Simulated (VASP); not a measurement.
Write the native input for VASP 6.6.1 that does the following.

```yaml
Task: single point
Functional: revPBE
Potentials_or_basis: VASP PAW PBE potentials, release 64 (Be)
Cutoff: 600 eV
k_mesh: 15 × 15 × 15
Occupations: fermi-dirac, width 0.1 eV
Spin: no spin polarisation
Dipole_correction: no
Further_INCAR_settings: ALGO = Normal; EDIFF = 1e-06; NBANDS = 7
```

The structure of Be lies in POSCAR:

```
Be
1.0
    2.1890834498      0.0000000000      0.0000000000
    0.0000000000      2.1890834498      0.0000000000
    0.0000000000      0.0000000000      2.1890834498
Be
1
Direct
    0.0000000000      0.0000000000      0.0000000000
```

This isn't the form of Be at room conditions, which is hcp.

These files were run (other wordings do the same):

INCAR

```
SYSTEM = Be
  PREC = Accurate
  ENCUT = 600
  EDIFF = 1E-6
  ISMEAR = -1
  SIGMA = 0.1
  LREAL = .FALSE.
  LASPH = .TRUE.
  NELM = 120
  ALGO = Normal
  ISIF = 2
  LWAVE = .FALSE.
  LCHARG = .FALSE.
  GGA = RE
  NBANDS = 7
  GGA_COMPAT = .FALSE.
```

KPOINTS

```
regular mesh
0
G
  15 15 15
  0 0 0
```

Potentials or basis: VASP PAW PBE potentials, release 64 (Be).

Command:

```bash
$ cat potpaw_PBE.64/Be/POTCAR > POTCAR
$ mpirun -np 1 vasp_std > vasp.out
```

Results of the run:

The pressure is 0.0 GPa and the band gap on the k mesh is zero (bands 1 and 2 overlap by 6.43 eV).

Caveat: the PAW data sets were made with another functional, which shifts forces and pressure a little.

It took 6 s on 1 thread of Intel Xeon 8481C, on a shared host, peak memory 0.12 GiB.
